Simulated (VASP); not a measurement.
# SiC (F-43m) in VASP: single point with PBE

Aim: the single point of SiC with PBE.

Program: VASP 6.6.1. These are calculated values, not measurements. Logs are shortened: lines on timing, memory, paths and dates and some standing lists are left out, and cuts for length are marked.

## Step 1: The cell of the first run

Symmetry: F-43m, No. 216, cubic system. The conventional cell has a = 4.358 Å, b = 4.358 Å, c = 4.358 Å, α = 90.00°, β = 90.00°, γ = 90.00°. Si (site symmetry -43m) has 4 C at 1.89 Å within 2.5 Å. C (site symmetry -43m) has 4 Si at 1.89 Å within 2.5 Å.

## Step 2: Single point, PBE

INCAR

```
PREC = Accurate ; ENCUT = 600
EDIFF = 1E-6 ; ISMEAR = 0
SIGMA = 0.05 ; LREAL = F
LASPH = T ; NELM = 120
ALGO = Normal ; ISIF = 2
LWAVE = F ; LCHARG = F
GGA = PE ; NBANDS = 11
GGA_COMPAT = F
```

KPOINTS

```
Automatic mesh
0
Gamma
  18 18 18
```

POSCAR

```
SiC
1.0
    0.0000000000      2.1790000000      2.1790000000
    2.1790000000      0.0000000000      2.1790000000
    2.1790000000      2.1790000000      0.0000000000
Si C
1 1
Direct
    0.0000000000      0.0000000000      0.0000000000
    0.2500000000      0.2500000000      0.2500000000
```

Potentials or basis: VASP PAW PBE potentials, release 64 (Si, C).

Command:

```
$ cat potpaw_PBE.64/Si/POTCAR potpaw_PBE.64/C/POTCAR > POTCAR
$ mpirun -np 1 vasp_std > vasp.out
```

OUTCAR:

```text
PREC = Accurate
   ENCUT = 600
   EDIFF = 1E-6
   ISMEAR = 0
   LREAL = F
   LASPH = T
   NELM = 120
   ISIF = 2
   GGA = PE

 ion  position               nearest neighbor table
   1  0.000  0.000  0.000-   2 1.89   2 1.89   2 1.89   2 1.89
   2  0.250  0.250  0.250-   1 1.89   1 1.89   1 1.89   1 1.89

  LATTYP: Found a face centered cubic cell.
 ALAT       =     4.3580000000

  Lattice vectors:

 A1 = (   0.0000000000,   2.1790000000,   2.1790000000)
 A2 = (   2.1790000000,   0.0000000000,   2.1790000000)
 A3 = (   2.1790000000,   2.1790000000,   0.0000000000)

Analysis of symmetry for initial positions (statically):
=====================================================================
 Subroutine PRICEL returns:
 Original cell was already a primitive cell.

 Routine SETGRP: Setting up the symmetry group for a
 face centered cubic supercell.

 Subroutine GETGRP returns: Found 24 space group operations
 (whereof 24 operations were pure point group operations)
 out of a pool of 48 trial point group operations.

The static configuration has the point symmetry T_d .

Analysis of symmetry for dynamics (positions and initial velocities):
=====================================================================
 Subroutine PRICEL returns:
 Original cell was already a primitive cell.

 Routine SETGRP: Setting up the symmetry group for a
 face centered cubic supercell.

 Subroutine GETGRP returns: Found 24 space group operations
 (whereof 24 operations were pure point group operations)
 out of a pool of 48 trial point group operations.

The dynamic configuration has the point symmetry T_d .

 Subroutine INISYM returns: Found 24 space group operations
 (whereof 24 operations are pure point group operations),
 and found     1 'primitive' translations

----------------------------------------------------------------------------------------

                                     Primitive cell

  volume of cell :      20.6920

  direct lattice vectors                    reciprocal lattice vectors
     0.000000000  2.179000000  2.179000000    -0.229463056  0.229463056  0.229463056
     2.179000000  0.000000000  2.179000000     0.229463056 -0.229463056  0.229463056
     2.179000000  2.179000000  0.000000000     0.229463056  0.229463056 -0.229463056

  length of vectors
     3.081571352  3.081571352  3.081571352     0.397441672  0.397441672  0.397441672

  position of ions in fractional coordinates (direct lattice)
     0.000000000  0.000000000  0.000000000
     0.250000000  0.250000000  0.250000000

  ion indices of the primitive-cell ions
   primitive index   ion index
                 1           1
                 2           2

----------------------------------------------------------------------------------------

 KPOINTS: Automatic mesh

Automatic generation of k-mesh.
 Grid dimensions read from file:
 generate k-points for:   18   18   18

 Generating k-lattice:

  Cartesian coordinates                     Fractional coordinates (reciprocal lattice)
    -0.012747948  0.012747948  0.012747948     0.055555556  0.000000000  0.000000000
     0.012747948 -0.012747948  0.012747948     0.000000000  0.055555556  0.000000000
     0.012747948  0.012747948 -0.012747948     0.000000000  0.000000000  0.055555556

  Length of vectors
     0.022080093  0.022080093  0.022080093

  Shift w.r.t. Gamma in fractional coordinates (k-lattice)
     0.000000000  0.000000000  0.000000000

 Subroutine IBZKPT returns following result:
 ===========================================

 Found    195 irreducible k-points:

 Following reciprocal coordinates:
            Coordinates               Weight
  0.000000  0.000000  0.000000      1.000000
  0.055556  0.000000  0.000000      8.000000
  0.111111  0.000000  0.000000      8.000000
  0.166667  0.000000  0.000000      8.000000
  0.222222  0.000000  0.000000      8.000000
  0.277778  0.000000  0.000000      8.000000
[... 16 lines left out ...]
 -0.277778  0.055556  0.000000     24.000000
 -0.222222  0.055556  0.000000     24.000000
 [... further k-points ...]
   k-points           NKPTS =    195   k-points in BZ     NKDIM =    195   number of bands    NBANDS=     11
   number of dos      NEDOS =    301   number of ions     NIONS =      2
   total plane-waves  NPLWV =  21952
   dimension x,y,z NGX =    28 NGY =   28 NGZ =   28
   dimension x,y,z NGXF=    56 NGYF=   56 NGZF=   56
   ions per type =               1   1
   NGX,Y,Z   is equivalent  to a cutoff of  15.11, 15.11, 15.11 a.u.
   NGXF,Y,Z  is equivalent  to a cutoff of  30.21, 30.21, 30.21 a.u.
 SYSTEM =  unknown system
   PREC   = accura    normal or accurate (medium, high low for compatibility)
   ISTART =      0    job   : 0-new  1-cont  2-samecut
   ICHARG =      2    charge: 1-file 2-atom 10-const
   ISPIN  =      1    spin polarized calculation?
   LNONCOLLINEAR =      F non collinear calculations
   LSORBIT =      F    spin-orbit coupling
   LASPH  =      T    aspherical Exc in radial PAW
   ENCUT  =  600.0 eV  44.10 Ry    6.64 a.u.   6.15  6.15  6.15*2*pi/ulx,y,z
   NELM   =    120;   NELMIN=  2; NELMDL= -5     # of ELM steps
   EDIFF  = 0.1E-05   stopping-criterion for ELM
   LREAL  =      F    real-space projection
   EDIFFG = 0.1E-04   stopping-criterion for IOM
   NSW    =      0    number of steps for IOM
   IBRION =     -1    ionic relax: 0-MD 1-quasi-New 2-CG
   NFREE  =      0    steps in history (QN), initial steepest desc. (CG)
   ISIF   =      2    stress and relaxation
   ISYM   =      2    0-nonsym 1-usesym 2-fastsym
   POTIM  = 0.5000    time-step for ionic-motion
   TEBEG  =    0.0;   TEEND  =   0.0 temperature during run
   PSTRESS=    0.0 pullay stress
   NELECT =       8.0000    total number of electrons
   NUPDOWN=      -1.0000    fix difference up-down
   EMIN   =  10.00;   EMAX   =-10.00  energy-range for DOS
   EFERMI =   0.00;   METHOD = LEGACY
   ISMEAR =     0;   SIGMA  =   0.05  broadening in eV -4-tet -1-fermi 0-gaus
   EFERMI_NEDOS =   21; number of points for ismear=-14 and -15
   IALGO  =     38    algorithm
   IMIX   =      4    mixing-type and parameters
     AMIX     =   0.40;   BMIX     =  1.00
     AMIX_MAG =   1.60;   BMIX_MAG =  1.00
  volume/ion in A,a.u.               =      10.35        69.82
  Fermi-wavevector in a.u.,A,eV,Ry     =   1.192626  2.253736 19.352338  1.422357
  Thomas-Fermi vector in A             =   2.328660
   LORBIT       =      0    0 simple, 1 ext, 2 COOP (PROOUT), +10 PAW based schemes
   GGA     = PE    functional components
   LHFCALC =     F    Hartree Fock is set to
   AEXX    =    0.0000 exact exchange contribution
   IVDW    =     0    specifies the selected vdW correction
   LEPSILON=     F    determine dielectric tensor
   LRPA    =     F    only Hartree local field effects (RPA)
 non-spin polarized calculation
 Gauss-broadening in eV      SIGMA  =   0.05
  energy-cutoff  :      600.00
  volume of cell :       20.69
 maximum number of plane-waves:       702
 NGX is ok and might be reduce to    28

 number of electron       8.0000000 magnetization

 Free energy of the ion-electron system (eV)
  ---------------------------------------------------
  ext. energy  EPLUGINS =         0.00000000
  ---------------------------------------------------
  free energy    TOTEN  =       -15.05926828 eV

  energy without entropy =      -15.05926828  energy(sigma->0) =      -15.05926828

 E-fermi :   8.3886     XC(G=0): -11.3563

 val. band max:        8.1060838986   @ k =   0.0000   0.0000   0.0000
 cond. band min:       9.4635159743   @ k =   0.5000   0.5000   0.0000
 fundamental gap:      1.3574320757
 Fermi energy:         8.3885720217

 k-point     1 :       0.0000    0.0000    0.0000
  band No.  band energies     occupation
      1      -7.2970      2.00000
      2       8.1061      2.00000
      3       8.1061      2.00000
      4       8.1061      2.00000
      5      14.3395      0.00000
      6      15.4143      0.00000
      7      15.4143      0.00000
      8      15.4143      0.00000
      9      22.6136      0.00000
     10      22.6136      0.00000
     11      24.5872      0.00000

 k-point     2 :       0.0556    0.0000    0.0000
  band No.  band energies     occupation
      1      -7.2365      2.00000
      2       7.7659      2.00000
      3       8.0627      2.00000
      4       8.0627      2.00000
      5      14.4869      0.00000
      6      15.4557      0.00000
      7      15.4963      0.00000
      8      15.4963      0.00000
      9      22.2122      0.00000
     10      22.2122      0.00000
     11      24.6211      0.00000

 k-point     3 :       0.1111    0.0000    0.0000
  band No.  band energies     occupation
      1      -7.0560      2.00000
      2       6.8934      2.00000
      3       7.9437      2.00000
      4       7.9437      2.00000
      5      14.5986      0.00000
      6      15.7051      0.00000
      7      15.7051      0.00000
      8      15.7913      0.00000
      9      21.5403      0.00000
     10      21.5403      0.00000
     11      24.2946      0.00000

 k-point     4 :       0.1667    0.0000    0.0000
  band No.  band energies     occupation
      1      -6.7577      2.00000
      2       5.7362      2.00000
      3       7.7764      2.00000
      4       7.7764      2.00000
      5      14.4499      0.00000
      6      15.9324      0.00000
      7      15.9324      0.00000
      8      16.4592      0.00000
      9      21.0811      0.00000
     10      21.0811      0.00000
     11      23.7736      0.00000
[... 239 lines left out ...]
 k-point    22 :      -0.3333    0.0556    0.0000
  band No.  band energies     occupation
      1      -4.9683      2.00000
      2       1.5804      2.00000
      3       6.7824      2.00000
      4       7.3254      2.00000
      5      13.9310      0.00000
      6      15.6168      0.00000
      7      15.6571      0.00000
      8      18.2063      0.00000
      9      21.9449      0.00000
     10      23.0617      0.00000
     11      24.2677      0.00000

 k-point    23 :      -0.2778    0.0556    0.0000
  band No.  band energies     occupation
      1      -5.5889      2.00000
      2       2.7796      2.00000
      3       6.8914      2.00000
      4       7.5121      2.00000
      5      14.1075      0.00000
      6      15.8159      0.00000
      7      15.9012      0.00000
      8      17.8385      0.00000
      9      20.9726      0.00000
     10      22.4234      0.00000
     11      23.8230      0.00000

 k-point    24 :      -0.2222    0.0556    0.0000
  band No.  band energies     occupation
      1      -6.1340      2.00000
      2       4.0460      2.00000
      3       7.0544      2.00000
      4       7.7070      2.00000
      5      14.3249      0.00000
      6      15.9081      0.00000
      7      16.0712      0.00000
      8      17.3363      0.00000
      9      20.3803      0.00000
     10      21.8484      0.00000
     11      23.8364      0.00000

 [... further k-points ...]

------------------------ aborting loop because EDIFF is reached ----------------------------------------

  FORCE on cell =-STRESS in cart. coord.  units (eV):
  Direction    XX          YY          ZZ          XY          YZ          ZX
  --------------------------------------------------------------------------------------
  -------------------------------------------------------------------------------------
  Total        0.3968811      0.3968811      0.3968811     -0.0000000      0.0000000     -0.0000000
  in kB       30.7304790     30.7304790     30.7304790     -0.0000000      0.0000000     -0.0000000
  external PRESSURE =      30.7304790 kB  Pullay stress =       0.0000000 kB

 VOLUME and BASIS-vectors are now :
 -----------------------------------------------------------------------------
  energy-cutoff  :      600.00
  volume of cell :       20.69
      direct lattice vectors                 reciprocal lattice vectors
     0.000000000  2.179000000  2.179000000    -0.229463056  0.229463056  0.229463056
     2.179000000  0.000000000  2.179000000     0.229463056 -0.229463056  0.229463056
     2.179000000  2.179000000  0.000000000     0.229463056  0.229463056 -0.229463056

 POSITION                                       TOTAL-FORCE (eV/Angst)
 -----------------------------------------------------------------------------------
      0.00000      0.00000      0.00000         0.000000      0.000000      0.000000
      1.08950      1.08950      1.08950        -0.000000     -0.000000     -0.000000
 -----------------------------------------------------------------------------------
    total drift:                               -0.000000     -0.000000     -0.000000

  FREE ENERGIE OF THE ION-ELECTRON SYSTEM (eV)
  ---------------------------------------------------
  free  energy   TOTEN  =       -15.0592682756 eV

  energy  without entropy=      -15.0592682756  energy(sigma->0) =      -15.05926828
```

Wall time 30 s (1 thread of Intel Xeon 8481C, shared host); peak memory 0.19 GiB.

Results:

| Quantity | Value |
| --- | --- |
| Free energy | -15.0593 eV |
| Pressure | 3.1 GPa |
| Band gap on the k mesh | 1.36 eV (least direct gap 4.54 eV) |

Levels at points of the mesh, in eV from the valence-band top:
| k point | band 1 | band 2 | band 3 | band 4 | band 5 | band 6 | band 7 | band 8 |
| --- | --- | --- | --- | --- | --- | --- | --- | --- |
| (0.00, 0.00, 0.00) | -15.40 | 0.00 | 0.00 | 0.00 | 6.23 | 7.31 | 7.31 | 7.31 |
| (0.50, 0.00, 0.00) | -11.84 | -8.53 | -1.05 | -1.05 | 5.43 | 7.23 | 7.23 | 10.05 |
| (0.50, 0.50, 0.00) | -10.39 | -7.79 | -3.18 | -3.18 | 1.36 | 4.32 | 14.03 | 14.03 |

Caveat: the cell stands under pressure.
